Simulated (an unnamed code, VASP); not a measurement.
**Two plane-wave programs on Li2NbO3**

```
Li Nb O
1.0
     2.71944    1.57007    2.62712
    -2.71944    1.57007    2.62712
     0.00000   -3.14014    2.62712
Li Nb O
2 1 3
Direct
  0.17985 0.17985 0.17985
  0.82015 0.82015 0.82015
  0.50000 0.50000 0.50000
  0.50000 0.00000 0.50000
  0.00000 0.50000 0.50000
  0.50000 0.50000 0.00000
```

Change from the starting cell: species swapped into the Er2Fe3Cu type (R-3m, No. 166).

Alike in both runs: task relaxation of cell and atoms; functional PBE; k mesh 12 × 12 × 12; occupations gaussian, width 0.1 eV; no spin polarisation.

|  | VASP | unnamed code |
| --- | --- | --- |
| version | VASP 6.6.1 | unnamed code |
| potentials or method | VASP PAW PBE potentials, release 64 (Li_sv, Nb_sv, O) | scalar-relativistic, plane waves, PAW |
| plane-wave cutoff (eV) | 600 | 420 |
| valence electrons in the cell | 37 | 37 |

```csv
,VASP,unnamed code,unnamed code less VASP
"gap on the k mesh at the Fermi level, each at its own relaxed structure (eV)",none,none,-
relaxed volume (Å³/atom),11.18,11.22,+0.039
relaxed length of the cell vector where the two differ most in proportion (Å),4.090,4.094,+0.0045
```

A gap of «none» marks a metal or a gap that the smearing closes.

Noted on VASP's run: the cutoff is under 1.25 times that of the potentials, so the pressure is a little rough.

How long it took:

- unnamed code: 65 s of wall time on 1 thread of an AMD EPYC (Zen 3), started by `dft run input.yaml --threads 1 --pin off --max-ram 2560MiB --backend cpu --events-out ev --progress --plain --runs-dir out`.

Each time is that of a single run on a host shared with other jobs, which can slow it. The unnamed code's time covers its whole relaxation, of 2 steps. The unnamed code was a development build. These times show the scale of the cost.
